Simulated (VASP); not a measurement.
Wanted: the native input for a VASP 6.6.1 run.

```yaml
Task: single point
Functional: PBEsol
Potentials_or_basis: VASP PAW PBE potentials, release 64 (Mo_sv, S)
Cutoff: 500 eV
k_mesh: 12 × 12 × 2
Occupations: gaussian, width 0.02 eV
Spin: no spin polarisation
Dipole_correction: no
Further_INCAR_settings: ALGO = Normal; EDIFF = 1e-06; NBANDS = 35
```

The structure of MoS2 lies in POSCAR:

```
MoS2
1.0
    3.1414007804      0.0000000000      0.0000000000
   -1.5707003902      2.7205328793      0.0000000000
    0.0000000000      0.0000000000     12.5813794684
Mo S
2 4
Direct
    0.3333333333      0.6666666667      0.2500000000
    0.6666666667      0.3333333333      0.7500000000
    0.3333333333      0.6666666667      0.6260815371
    0.6666666667      0.3333333333      0.1260815371
    0.3333333333      0.6666666667      0.8739184629
    0.6666666667      0.3333333333      0.3739184629
```

These files were run (other wordings do the same):

INCAR

```
PREC = Accurate ; ENCUT = 500
EDIFF = 1E-6 ; ISMEAR = 0
SIGMA = 0.02 ; LREAL = F
LASPH = T ; NELM = 120
ALGO = Normal ; ISIF = 2
LWAVE = F ; LCHARG = T
GGA = PS ; LELF = T
LVHAR = T ; NBANDS = 35
GGA_COMPAT = F
```

KPOINTS

```
Automatic mesh
0
Gamma
  12 12 2
```

Potentials or basis: VASP PAW PBE potentials, release 64 (Mo_sv, S).

Run with:

```console
$ cat potpaw_PBE.64/Mo_sv/POTCAR potpaw_PBE.64/S/POTCAR > POTCAR
$ mpirun -np 1 vasp_std > vasp.out
```

Results of the run:

```yaml
Pressure: 0.0 GPa
Band_gap_on_the_k_mesh: 1.00 eV (least direct gap 1.75 eV)
```

Caveat: the PAW data sets were made with another functional, which shifts forces and pressure a little; this functional lacks dispersion, which binds layers or chains, so the pressure and a relaxed spacing across them are unreliable.

Wall time 3.2 min on 1 thread of Intel(R) Xeon(R) Processor (Emerald Rapids), on a shared host, peak memory 0.28 GiB.
